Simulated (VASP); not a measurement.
A run of VASP 6.6.1 is set up as follows.

Contents of INCAR:

```
SYSTEM = WSe2
ALGO     = Normal         ! electronic algorithm
EDIFF    = 1E-8           ! SCF threshold, eV
ENCUT    = 520            ! plane-wave cutoff, eV
GGA      = PS             ! functional
ISIF     = 2              ! what is computed and relaxed
ISMEAR   = 0              ! smearing method
LASPH    = .True.         ! aspherical terms in the spheres
LCHARG   = .False.        ! write CHGCAR
LEFG     = .True.       
LREAL    = .False.        ! projectors in reciprocal space
LWAVE    = .False.        ! write WAVECAR
NBANDS   = 35             ! bands
NELM     = 60             ! most SCF steps
PREC     = Accurate       ! precision mode
SIGMA    = 0.01           ! smearing width, eV
```

Contents of KPOINTS:

```
k-points
0
Gamma
  12 12 2
  0 0 0
```

The input POSCAR:

```
WSe2
1.0
    3.2706817664      0.0000000000      0.0000000000
   -1.6353408832      2.8324934974      0.0000000000
    0.0000000000      0.0000000000     23.9843641819
W Se
2 4
Direct
    0.6666666667      0.3333333333      0.1376707446
    0.3333333333      0.6666666667      0.8623292554
    0.3333333333      0.6666666667      0.2073949213
    0.6666666667      0.3333333333      0.9321511489
    0.3333333333      0.6666666667      0.0678488511
    0.6666666667      0.3333333333      0.7926050787
```

Potentials or basis: VASP PAW PBE potentials, release 64 (W_sv, Se).

Launch:

```bash
$ cat potpaw_PBE.64/W_sv/POTCAR potpaw_PBE.64/Se/POTCAR > POTCAR
$ mpirun -np 1 vasp_std > vasp.out
```

What does it give for the band gap on the k mesh?

1.42 eV (least direct gap 1.64 eV).

Estimate the largest force.

0.061 eV/Å.

Forces on the atoms (eV/Å):
```
W    0.000  0.000  0.000
W    0.000  0.000  0.000
Se   0.000  0.000  0.061
Se   0.000  0.000  0.061
Se   0.000  0.000 -0.061
Se   0.000  0.000 -0.061
```

Caveat: there is no dipole correction, which matters where the two faces differ; without QUAD_EFG the Cq values of the log hold for a quadrupole moment of 1 mb, not for the nuclei; the PAW data sets were made with another functional, which shifts forces and pressure a little; spin-orbit coupling is left out, which moves the levels of the heavy elements.

Cost: the VASP run behind this (6 atoms in its input) took 4.6 min of wall time on one MPI rank of Intel Xeon Platinum 8488C (Sapphire Rapids). The host was shared with other jobs.
